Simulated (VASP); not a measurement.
# Si (P6_3/mmc) in VASP: further runs

The runs below take Si through single point, with LDA.

Everything below comes from runs of VASP 6.6.1. Logs are shortened: lines on timing, memory, paths and dates and some standing lists are left out, and cuts for length are marked.

## 1. The cell of the first run

It takes space group P6_3/mmc (No. 194, hexagonal). The conventional cell has a = 3.831 Å, b = 3.831 Å, c = 6.459 Å, α = 90.00°, β = 90.00°, γ = 120.00°. Within 3.1 Å of Si (site symmetry 3m) lie 4 Si at 2.36 to 2.42 Å.

This isn't the form of Si at room conditions, which is diamond.

## 2. Single point, LDA

INCAR reads:

```
ALGO     = Normal         # electronic algorithm
EDIFF    = 1E-6           # SCF threshold, eV
ENCUT    = 500            # plane-wave cutoff, eV
GGA      = CA             # functional
GGA_COMPAT= False        
ISIF     = 2              # what is computed and relaxed
ISMEAR   = 1              # smearing method
LASPH    = True           # aspherical terms in the spheres
LCHARG   = False          # write CHGCAR
LREAL    = False          # projectors in reciprocal space
LWAVE    = False          # write WAVECAR
NBANDS   = 16             # bands
NELM     = 120            # most SCF steps
PREC     = Accurate       # precision mode
SIGMA    = 0.15           # smearing width, eV
```

KPOINTS reads:

```
k-points
0
Gamma
  10 10 6
```

POSCAR reads:

```
Si
1.0
    3.8313170000      0.0000000000      0.0000000000
   -1.9156590000      3.3180180000      0.0000000000
    0.0000000000      0.0000000000      6.4592744400
Si
4
Direct
    0.3333333333      0.6666666667      0.0630090000
    0.6666666667      0.3333333333      0.5630100000
    0.3333333333      0.6666666667      0.4369910000
    0.6666666667      0.3333333333      0.9369900000
```

Potentials or basis: VASP PAW LDA potentials, release 64 (Si).

The run is started by

```console
> cat potpaw_LDA.64/Si/POTCAR > POTCAR
> mpirun -np 1 vasp_std > vasp.out
```

OUTCAR:

```text
EDIFF = 1E-6
   ENCUT = 500
   GGA = CA
   ISIF = 2
   ISMEAR = 1
   LASPH = True
   LREAL = False
   NELM = 120
   PREC = Accurate

 ion  position               nearest neighbor table
   1  0.333  0.667  0.063-   4 2.36   4 2.36   4 2.36   3 2.42
   2  0.667  0.333  0.563-   3 2.36   3 2.36   3 2.36   4 2.42
   3  0.333  0.667  0.437-   2 2.36   2 2.36   2 2.36   1 2.42
   4  0.667  0.333  0.937-   1 2.36   1 2.36   1 2.36   2 2.42

  LATTYP: Found a hexagonal cell.
 ALAT       =     3.8313170000
 C/A-ratio  =     1.6859149060

  Lattice vectors:

 A1 = (   3.8313170000,   0.0000000000,   0.0000000000)
 A2 = (  -1.9156590000,   3.3180180000,   0.0000000000)
 A3 = (   0.0000000000,   0.0000000000,   6.4592744400)

Analysis of symmetry for initial positions (statically):
=====================================================================
 Subroutine PRICEL returns:
 Original cell was already a primitive cell.

 Routine SETGRP: Setting up the symmetry group for a
 hexagonal supercell.

 Subroutine GETGRP returns: Found 24 space group operations
 (whereof 12 operations were pure point group operations)
 out of a pool of 24 trial point group operations.

The static configuration has the point symmetry D_3d.
 The point group associated with its full space group is D_6h.

Analysis of symmetry for dynamics (positions and initial velocities):
=====================================================================
 Subroutine PRICEL returns:
 Original cell was already a primitive cell.

 Routine SETGRP: Setting up the symmetry group for a
 hexagonal supercell.

 Subroutine GETGRP returns: Found 24 space group operations
 (whereof 12 operations were pure point group operations)
 out of a pool of 24 trial point group operations.

The dynamic configuration has the point symmetry D_3d.
 The point group associated with its full space group is D_6h.

 Subroutine INISYM returns: Found 24 space group operations
 (whereof 12 operations are pure point group operations),
 and found     1 'primitive' translations

----------------------------------------------------------------------------------------

                                     Primitive cell

  volume of cell :      82.1127

  direct lattice vectors                    reciprocal lattice vectors
     3.831317000  0.000000000  0.000000000     0.261006855  0.150692411  0.000000000
    -1.915659000  3.318018000  0.000000000     0.000000000  0.301384742  0.000000000
     0.000000000  0.000000000  6.459274440     0.000000000  0.000000000  0.154816150

  length of vectors
     3.831317000  3.831317378  6.459274440     0.301384772  0.301384742  0.154816150

  position of ions in fractional coordinates (direct lattice)
     0.333333333  0.666666667  0.063009000
     0.666666667  0.333333333  0.563010000
     0.333333333  0.666666667  0.436991000
     0.666666667  0.333333333  0.936990000

  ion indices of the primitive-cell ions
   primitive index   ion index
                 1           1
                 2           2
                 3           3
                 4           4

----------------------------------------------------------------------------------------

 KPOINTS: k-points

Automatic generation of k-mesh.
 Grid dimensions read from file:
 generate k-points for:   10   10    6

 Generating k-lattice:

  Cartesian coordinates                     Fractional coordinates (reciprocal lattice)
     0.026100685  0.015069241  0.000000000     0.100000000  0.000000000  0.000000000
     0.000000000  0.030138474  0.000000000     0.000000000  0.100000000  0.000000000
     0.000000000  0.000000000  0.025802692     0.000000000  0.000000000  0.166666667

  Length of vectors
     0.030138477  0.030138474  0.025802692

  Shift w.r.t. Gamma in fractional coordinates (k-lattice)
     0.000000000  0.000000000  0.000000000

 Subroutine IBZKPT returns following result:
 ===========================================

 Found     56 irreducible k-points:

 Following reciprocal coordinates:
            Coordinates               Weight
  0.000000  0.000000  0.000000      1.000000
  0.100000 -0.000000  0.000000      6.000000
  0.200000 -0.000000  0.000000      6.000000
  0.300000  0.000000  0.000000      6.000000
  0.400000  0.000000  0.000000      6.000000
  0.500000  0.000000  0.000000      3.000000
[... 16 lines left out ...]
  0.300000  0.100000  0.166667     24.000000
  0.400000  0.100000  0.166667     24.000000
 [... further k-points ...]
   k-points           NKPTS =     56   k-points in BZ     NKDIM =     56   number of bands    NBANDS=     16
   number of dos      NEDOS =    301   number of ions     NIONS =      4
   total plane-waves  NPLWV =  37632
   dimension x,y,z NGX =    28 NGY =   28 NGZ =   48
   dimension x,y,z NGXF=    56 NGYF=   56 NGZF=   96
   ions per type =               4
   NGX,Y,Z   is equivalent  to a cutoff of  12.15, 12.15, 12.35 a.u.
   NGXF,Y,Z  is equivalent  to a cutoff of  24.30, 24.30, 24.71 a.u.
 SYSTEM =  unknown system
   PREC   = accura    normal or accurate (medium, high low for compatibility)
   ISTART =      0    job   : 0-new  1-cont  2-samecut
   ICHARG =      2    charge: 1-file 2-atom 10-const
   ISPIN  =      1    spin polarized calculation?
   LNONCOLLINEAR =      F non collinear calculations
   LSORBIT =      F    spin-orbit coupling
   LASPH  =      T    aspherical Exc in radial PAW
   ENCUT  =  500.0 eV  36.75 Ry    6.06 a.u.   6.99  6.99 11.78*2*pi/ulx,y,z
   NELM   =    120;   NELMIN=  2; NELMDL= -5     # of ELM steps
   EDIFF  = 0.1E-05   stopping-criterion for ELM
   LREAL  =      F    real-space projection
   EDIFFG = 0.1E-04   stopping-criterion for IOM
   NSW    =      0    number of steps for IOM
   IBRION =     -1    ionic relax: 0-MD 1-quasi-New 2-CG
   NFREE  =      0    steps in history (QN), initial steepest desc. (CG)
   ISIF   =      2    stress and relaxation
   ISYM   =      2    0-nonsym 1-usesym 2-fastsym
   POTIM  = 0.5000    time-step for ionic-motion
   TEBEG  =    0.0;   TEEND  =   0.0 temperature during run
   PSTRESS=    0.0 pullay stress
   NELECT =      16.0000    total number of electrons
   NUPDOWN=      -1.0000    fix difference up-down
   EMIN   =  10.00;   EMAX   =-10.00  energy-range for DOS
   EFERMI =   0.00;   METHOD = LEGACY
   ISMEAR =     1;   SIGMA  =   0.15  broadening in eV -4-tet -1-fermi 0-gaus
   EFERMI_NEDOS =   21; number of points for ismear=-14 and -15
   IALGO  =     38    algorithm
   IMIX   =      4    mixing-type and parameters
     AMIX     =   0.40;   BMIX     =  1.00
     AMIX_MAG =   1.60;   BMIX_MAG =  1.00
  volume/ion in A,a.u.               =      20.53       138.53
  Fermi-wavevector in a.u.,A,eV,Ry     =   0.949099  1.793536 12.255965  0.900788
  Thomas-Fermi vector in A             =   2.077349
   LORBIT       =      0    0 simple, 1 ext, 2 COOP (PROOUT), +10 PAW based schemes
   GGA     = CA    functional components
   LHFCALC =     F    Hartree Fock is set to
   AEXX    =    0.0000 exact exchange contribution
   IVDW    =     0    specifies the selected vdW correction
   LEPSILON=     F    determine dielectric tensor
   LRPA    =     F    only Hartree local field effects (RPA)
 non-spin polarized calculation
 Methfessel and Paxton  Order N= 1 SIGMA  =   0.15
  energy-cutoff  :      500.00
  volume of cell :       82.11
 maximum number of plane-waves:      2105
 NGX is ok and might be reduce to    28

 number of electron      16.0000000 magnetization

 Free energy of the ion-electron system (eV)
  ---------------------------------------------------
  ext. energy  EPLUGINS =         0.00000000
  ---------------------------------------------------
  free energy    TOTEN  =       -23.74722710 eV

  energy without entropy =      -23.74736375  energy(sigma->0) =      -23.74727265

 E-fermi :   5.8590     XC(G=0):  -9.5089

 val. band max:        5.7591756404   @ k =   0.0000   0.0000   0.0000
 cond. band min:       6.1937448915   @ k =   0.5000   0.0000   0.0000
 fundamental gap:      0.4345692510
 Fermi energy:         5.8589986006

 k-point     1 :       0.0000    0.0000    0.0000
  band No.  band energies     occupation
      1      -6.2859      2.00000
      2      -4.1746      2.00000
      3      -1.3425      2.00000
      4       4.3771      2.00000
      5       4.3771      2.00000
      6       5.3891      2.00009
[... 8 lines left out ...]
     15       9.8668      0.00000
     16      11.7932      0.00000

 k-point     2 :       0.1000   -0.0000    0.0000
  band No.  band energies     occupation
      1      -6.1693      2.00000
      2      -4.0559      2.00000
      3      -1.2783      2.00000
      4       3.4460      2.00000
      5       4.1396      2.00000
      6       4.8892      2.00000
[... 8 lines left out ...]
     15      10.3052      0.00000
     16      11.0605      0.00000

 k-point     3 :       0.2000   -0.0000    0.0000
  band No.  band energies     occupation
      1      -5.8242      2.00000
      2      -3.7038      2.00000
      3      -1.1470      2.00000
      4       2.0242      2.00000
      5       3.3474      2.00000
      6       3.6633      2.00000
[... 8 lines left out ...]
     15      11.4126      0.00000
     16      11.5798      0.00000

 k-point     4 :       0.3000    0.0000    0.0000
  band No.  band energies     occupation
      1      -5.2685      2.00000
      2      -3.1336      2.00000
      3      -1.2596      2.00000
      4       1.0588      2.00000
      5       1.8062      2.00000
      6       3.2245      2.00000
[... 8 lines left out ...]
     15      12.3994      0.00000
     16      12.4570      0.00000

 k-point     5 :       0.4000    0.0000    0.0000
  band No.  band energies     occupation
      1      -4.5670      2.00000
      2      -2.4036      2.00000
      3      -1.9731      2.00000
      4       0.4655      2.00000
      5       1.0062      2.00000
      6       2.9359      2.00000
[... 8 lines left out ...]
     15      11.9700      0.00000
     16      13.4876      0.00000

 k-point     6 :       0.5000    0.0000    0.0000
  band No.  band energies     occupation
      1      -4.0917      2.00000
      2      -2.5346      2.00000
      3      -1.8950      2.00000
      4      -0.2503      2.00000
      5       1.2085      2.00000
      6       2.8365      2.00000
[... 8 lines left out ...]
     15      11.9935      0.00000
     16      13.7085      0.00000
[... 267 lines left out ...]
 k-point    21 :       0.1000    0.1000    0.1667
  band No.  band energies     occupation
      1      -5.8537      2.00000
      2      -4.1114      2.00000
      3      -0.7405      2.00000
      4       2.5609      2.00000
      5       3.4214      2.00000
      6       3.6942      2.00000
[... 8 lines left out ...]
     15      11.0668      0.00000
     16      11.4242      0.00000

 k-point    22 :       0.2000    0.1000    0.1667
  band No.  band energies     occupation
      1      -5.4022      2.00000
      2      -3.6599      2.00000
      3      -0.7522      2.00000
      4       1.5788      2.00000
      5       2.1480      2.00000
      6       3.0009      2.00000
[... 8 lines left out ...]
     15      11.0613      0.00000
     16      11.7424      0.00000

 k-point    23 :       0.3000    0.1000    0.1667
  band No.  band energies     occupation
      1      -4.7625      2.00000
      2      -3.0346      2.00000
      3      -1.2943      2.00000
      4       0.8050      2.00000
      5       1.2919      2.00000
      6       2.5531      2.00000
[... 8 lines left out ...]
     15      11.8369      0.00000
     16      12.7305      0.00000

 k-point    24 :       0.4000    0.1000    0.1667
  band No.  band energies     occupation
      1      -4.0783      2.00000
      2      -2.5805      2.00000
      3      -1.8794      2.00000
      4      -0.2744      2.00000
      5       1.4931      2.00000
      6       2.4335      2.00000
[... 8 lines left out ...]
     15      13.3803      0.00000
     16      13.6066      0.00000

 [... further k-points ...]

------------------------ aborting loop because EDIFF is reached ----------------------------------------

  FORCE on cell =-STRESS in cart. coord.  units (eV):
  Direction    XX          YY          ZZ          XY          YZ          ZX
  --------------------------------------------------------------------------------------
  -------------------------------------------------------------------------------------
  Total       -1.2060232     -1.2060233     -3.1783673      0.0000002      0.0000000      0.0000000
  in kB      -23.5318294    -23.5318315    -62.0160500      0.0000035      0.0000000      0.0000000
  external PRESSURE =     -36.3599037 kB  Pullay stress =       0.0000000 kB

 VOLUME and BASIS-vectors are now :
 -----------------------------------------------------------------------------
  energy-cutoff  :      500.00
  volume of cell :       82.11
      direct lattice vectors                 reciprocal lattice vectors
     3.831317000  0.000000000  0.000000000     0.261006855  0.150692411  0.000000000
    -1.915659000  3.318018000  0.000000000     0.000000000  0.301384742  0.000000000
     0.000000000  0.000000000  6.459274440     0.000000000  0.000000000  0.154816150

 POSITION                                       TOTAL-FORCE (eV/Angst)
 -----------------------------------------------------------------------------------
     -0.00000      2.21201      0.40699        -0.000000      0.000000      0.146173
      1.91566      1.10601      3.63664         0.000000     -0.000000      0.146173
     -0.00000      2.21201      2.82264        -0.000000      0.000000     -0.146173
      1.91566      1.10601      6.05228         0.000000     -0.000000     -0.146173
 -----------------------------------------------------------------------------------
    total drift:                               -0.000000      0.000000     -0.000402

  FREE ENERGIE OF THE ION-ELECTRON SYSTEM (eV)
  ---------------------------------------------------
  free  energy   TOTEN  =       -23.7472270955 eV

  energy  without entropy=      -23.7473637466  energy(sigma->0) =      -23.74727265
```

Wall time 38 s (1 thread of Intel Xeon 8481C, shared host); peak memory 0.18 GiB.

Results:

* Free energy: -23.7472 eV
* Pressure: -3.6 GPa
* Largest force: 0.146 eV/Å
* Band gap on the k mesh: 0.43 eV (least direct gap 1.08 eV)

Forces on the atoms (eV/Å):
```
Si   0.000  0.000  0.146
Si   0.000  0.000  0.146
Si   0.000  0.000 -0.146
Si   0.000  0.000 -0.146
```

Stress tensor (GPa, compression positive):
```
-2.35  0.00  0.00
 0.00 -2.35  0.00
 0.00  0.00 -6.20
```

Caveat: the cell stands under tension.

## 3. Single point, LDA

This run uses another cell than the first one, of 19.99 Å³/atom.

INCAR reads:

```
PREC     = Accurate       # precision mode
ENCUT    = 500            # plane-wave cutoff, eV
EDIFF    = 1E-6           # SCF threshold, eV
ISMEAR   = 1              # smearing method
SIGMA    = 0.15           # smearing width, eV
LREAL    = F              # projectors in reciprocal space
LASPH    = T              # aspherical terms in the spheres
NELM     = 120            # most SCF steps
ALGO     = Normal         # electronic algorithm
ISIF     = 2              # what is computed and relaxed
LWAVE    = F              # write WAVECAR
LCHARG   = F              # write CHGCAR
NBANDS   = 16             # bands
GGA_COMPAT= F
```

KPOINTS reads:

```
regular mesh
0
Gamma
  10 10 6
```

POSCAR: that of step 2 with these lines changed.

```diff
@@ -4,3 +4,3 @@
    -1.9156590000      3.3180180000      0.0000000000
-    0.0000000000      0.0000000000      6.4592744400
+    0.0000000000      0.0000000000      6.2904045200
 Si
```

Potentials or basis: VASP PAW LDA potentials, release 64 (Si).

The run is started by

```console
> cat potpaw_LDA.64/Si/POTCAR > POTCAR
> mpirun -np 1 vasp_std > vasp.out
```

Wall time 26 s (1 thread of Intel Xeon 8481C, shared host); peak memory 0.18 GiB.

It converged, with:

| Property | Result |
| --- | --- |
| Free energy | -23.7921 eV |
| Pressure | -1.4 GPa |
| Largest force | 0.082 eV/Å |
| Band gap on the k mesh | 0.27 eV (least direct gap 0.87 eV) |

Forces on the atoms (eV/Å):
```
Si   0.000  0.000 -0.082
Si   0.000  0.000 -0.082
Si   0.000  0.000  0.082
Si   0.000  0.000  0.082
```

Stress tensor (GPa, compression positive):
```
-1.93  0.00  0.00
 0.00 -1.93  0.00
 0.00  0.00 -0.31
```

Levels at points of the mesh, in eV from the valence-band top:
```
           k point  band 4  band 5  band 6  band 7  band 8  band 9  band 10  band 11  band 12  band 13
(0.00, 0.00, 0.00)   -1.56   -1.56   -0.35    0.00    0.00    0.87     1.92     1.92     2.41     3.40
(0.50, 0.00, 0.00)   -5.97   -4.73   -3.10   -3.05   -1.43    0.27     2.28     2.90     3.03     4.48
(0.00, 0.00, 0.50)   -4.24   -0.96   -0.96   -0.96   -0.96    1.68     1.68     2.91     2.91     2.91
(0.50, 0.00, 0.50)   -7.30   -2.45   -2.45   -2.45   -2.45    0.81     0.81     1.60     1.60     5.59
```

A k mesh can miss the band edges.
